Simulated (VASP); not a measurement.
Input of a VASP 6.6.1 run:

File INCAR:

```
ALGO = Fast
EDIFF = 1E-6
EDIFFG = -0.001
ENCUT = 600
IBRION = 2
ISIF = 3
ISMEAR = -1
LASPH = T
LCHARG = F
LREAL = F
LWAVE = F
NELM = 80
NSW = 80
PREC = Accurate
SIGMA = 0.15
```

File KPOINTS:

```
k-points
0
Gamma
  14 14 20
```

Contents of POSCAR:

```
Al2Cu
1.0
    4.0513353974      0.0000000000      0.0000000000
    0.0000000000      4.0513353974      0.0000000000
    0.0000000000      0.0000000000      2.8081721725
Al Cu
2 1
Direct
    0.5000000000      0.0000000000      0.5000000000
    0.0000000000      0.5000000000      0.5000000000
    0.0000000000      0.0000000000      0.0000000000
```

Potentials or basis: VASP PAW LDA potentials, release 64 (Al, Cu).

Command:

```sh
$ cat potpaw_LDA.64/Al/POTCAR potpaw_LDA.64/Cu/POTCAR > POTCAR
$ mpirun -np 1 vasp_std > vasp.out
```

Problem. Predict the space group after relaxing (to 0.1 Å).

Solution. P4/mmm (No. 123).

Problem. What does it give for the relaxed cell?

Solution. a = 4.057 Å, b = 4.057 Å, c = 2.813 Å, α = 90.00°, β = 90.00°, γ = 90.00°.

Problem. What does it give for the relaxed volume?

Solution. 15.43 Å³/atom.

Step by step:
```tsv
step	energy change (eV)	largest force (eV/Å)	pressure (GPa)	volume (Å³)
1	0.0000	0.0000	0.65	46.09
3	-0.0003	0.0000	0.01	46.31
5	-0.0003	0.0000	0.17	46.27
7	-0.0003	0.0000	-0.06	46.31
9	-0.0003	0.0000	0.05	46.30
11	-0.0003	0.0000	0.27	46.30
13	-0.0003	0.0000	0.07	46.30
15	-0.0003	0.0000	0.03	46.30
17	-0.0003	0.0000	0.02	46.30
19	-0.0003	0.0000	0.02	46.30
21	-0.0003	0.0000	0.03	46.30
23	-0.0003	0.0000	0.02	46.30
25	-0.0003	0.0000	0.02	46.30
27	-0.0003	0.0000	0.02	46.30
29	-0.0003	0.0000	0.01	46.30
31	-0.0003	0.0000	0.01	46.30
33	-0.0003	0.0000	-0.01	46.30
35	-0.0003	0.0000	0.01	46.30
37	-0.0003	0.0000	-0.02	46.30
39	-0.0003	0.0000	0.02	46.30
41	-0.0003	0.0000	0.05	46.30
43	-0.0003	0.0000	0.02	46.30
45	-0.0003	0.0000	0.01	46.30
46	-0.0003	0.0000	0.00	46.30
```

Caveat: the highest band is partly filled, so the run has too few bands.

Time and hardware: the LDA cell relaxation behind this (3 atoms in its input) took 57 min on one MPI rank of Intel Xeon 8259CL. The host was shared with other jobs.
